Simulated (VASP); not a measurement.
Runs of VASP 6.6.1 on CdS. The structure is cubic, space group F-43m (No. 216). The conventional cell has a = 5.878 Å, b = 5.878 Å, c = 5.878 Å, α = 90.00°, β = 90.00°, γ = 90.00°. Within 3.4 Å of Cd (site symmetry -43m) lie 4 S at 2.55 Å. S (site symmetry -43m) has 4 Cd at 2.55 Å within 3.4 Å. 

| level | k mesh | cutoff (eV) | grid for exact exchange (PRECFOCK) | share of exact exchange | screening parameter | gap on the mesh (eV) | pressure (GPa) |
| --- | --- | --- | --- | --- | --- | --- | --- |
| PBE | 16 × 16 × 16 | 500 | - | - | - | 1.10 | 1.7 |
| HSE06 | 4 × 4 × 4 | 400 | Normal | 0.25 | 0.2079 1/Å | 2.12 | (a) |
| PBE | 12 × 12 × 12 | 500 | - | - | - | 1.10 | 1.7 |
| PBE | 10 × 10 × 10 | 500 | - | - | - | 1.10 | 1.7 |
| PBE | 8 × 8 × 8 | 500 | - | - | - | 1.10 | 1.7 |

Alike in all rows: task single point; potentials or basis VASP PAW PBE potentials, release 64 (Cd, S); no spin polarisation; cell as given; smearing gaussian 0.01 eV.

**Question.** Estimate the missing entries.

**Answer.** (a) 0.2.

Caveats: some runs use coarse meshes; the PAW data sets were made with another functional, which shifts forces and pressure a little (at least some runs).

A k mesh can miss the band edges, and the runs leave out spin-orbit coupling on Cd.

Wall time of the runs with 2 atoms in the input: PBE single point (4 runs), 14 to 80 s each; HSE06 single point, 2.9 min. They ran on one MPI rank of Intel Xeon (Emerald Rapids) or Intel Xeon 8481C. Launch command: `mpirun -np 1 vasp_std > vasp.out`. Each time covers all that its run computed. The hosts were shared with other jobs.
